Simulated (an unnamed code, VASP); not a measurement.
**Two plane-wave programs on HN2Cl**

```
CELL_PARAMETERS angstrom
8.43198 0.00000 0.00000
0.00000 8.43198 0.00000
0.00000 0.00000 8.43198
ATOMIC_POSITIONS crystal
N 0.09675 0.91501 0.37566
N 0.09048 0.88179 0.50170
N 0.76409 0.19170 0.48276
N 0.71546 0.07406 0.45369
N 0.33437 0.23179 0.66050
N 0.43664 0.20467 0.73698
N 0.44017 0.63160 0.66667
N 0.43627 0.67846 0.54495
N 0.04116 0.47462 0.90974
N 0.10977 0.52551 0.00852
Cl 0.46184 0.38538 0.22686
Cl 0.14346 0.07382 0.99681
Cl 0.77965 0.62290 0.28204
Cl 0.46085 0.76149 0.08585
Cl 0.80227 0.81767 0.80635
H 0.59923 0.45384 0.26400
H 0.12100 0.99647 0.12829
H 0.67081 0.70526 0.20147
H 0.42927 0.61210 0.12526
H 0.94387 0.84228 0.75101
```

Alike in both runs: functional PBEsol; k mesh 1 × 1 × 1; occupations fermi-dirac, width 0.05 eV; no spin polarisation.

The unnamed code relaxed the structure, and its values are those at the end. VASP's run is a single point on that final structure, the one shown.

```csv
,VASP,unnamed code
version,VASP 6.6.1,unnamed code
potentials or method,"VASP PAW PBE potentials, release 64 (N, Cl, H)","scalar-relativistic, plane waves, PAW"
plane-wave cutoff (eV),520,420
valence electrons in the cell,90,90
```

The unnamed code gave:

- rms of the force components (eV/Å): 0.067

Task: Estimate VASP's values.

Result: rms of the force components (eV/Å): 0.705.

VASP's potentials were made for PBE, not for PBEsol. One of these differences is far larger than is usual between the two programs; its cause wasn't traced. With one functional, cell and mesh, what is left measures potentials, basis and numerics.

Noted on VASP's run: the standard files for N, O and F lose accuracy on very short bonds.

Cost of the runs:

- unnamed code: 44 s of wall time on 1 thread of an Arm Neoverse V1, started by `dft run input.yaml --threads 1 --pin off --max-ram 3072MiB --backend cpu --events-out ev --progress --plain --runs-dir out`.

Each run was timed once on a host shared with other jobs, which can slow it. The unnamed code's time covers its whole relaxation, of 14 steps. The unnamed code was a development build.
